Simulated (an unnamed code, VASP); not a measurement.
# MgSe: VASP beside the unnamed code

```
Mg Se
1.0
     0.00000    2.97500    2.97500
     2.97500    0.00000    2.97500
     2.97500    2.97500    0.00000
Mg Se
1 1
Direct
  0.00000 0.00000 0.00000
  0.25000 0.25000 0.25000
```

Alike in both runs: task single point; functional LDA; k mesh 6 × 6 × 6; occupations gaussian, width 0.1 eV; no spin polarisation.

|  | VASP | unnamed code |
| --- | --- | --- |
| version | VASP 6.6.1 | unnamed code |
| potentials or method | VASP PAW LDA potentials, release 64 (Mg, Se), cutoff 600 eV | scalar-relativistic, plane waves, PAW |
| valence electrons in the cell | 8 | 26 |

VASP gave:

| Property | Result |
| --- | --- |
| gap on the k mesh at the Fermi level (eV) | 2.39 |
| least direct gap on the mesh (eV) | 2.39 |
| pressure (GPa) | -2.0 |

Q: Which values does the unnamed code return?

A: gap on the k mesh at the Fermi level (eV): 2.38; least direct gap on the mesh (eV): 2.38; pressure (GPa): -1.9.

The unnamed code warns that its potentials were made for another functional, while VASP's fit it. LDA's correlation is that of Perdew and Zunger in VASP and of Perdew and Wang (1992) in the unnamed code. VASP's potentials hold 8 valence electrons a cell and the unnamed code's 26, so a difference there can come from the potentials and not from the codes.

Time and hardware:

- unnamed code: 0.65 s of wall time on 4 threads of an Intel Xeon at 2.7 GHz, started by `dft run input.yaml --threads 4 --pin off --max-ram 12288MiB --backend cpu --events-out ev --progress --plain --runs-dir out`.

Each run was timed once on a host shared with other jobs, which can slow it. A time includes anything else that the run computed. The unnamed code was a development build. These times show the scale of the cost.
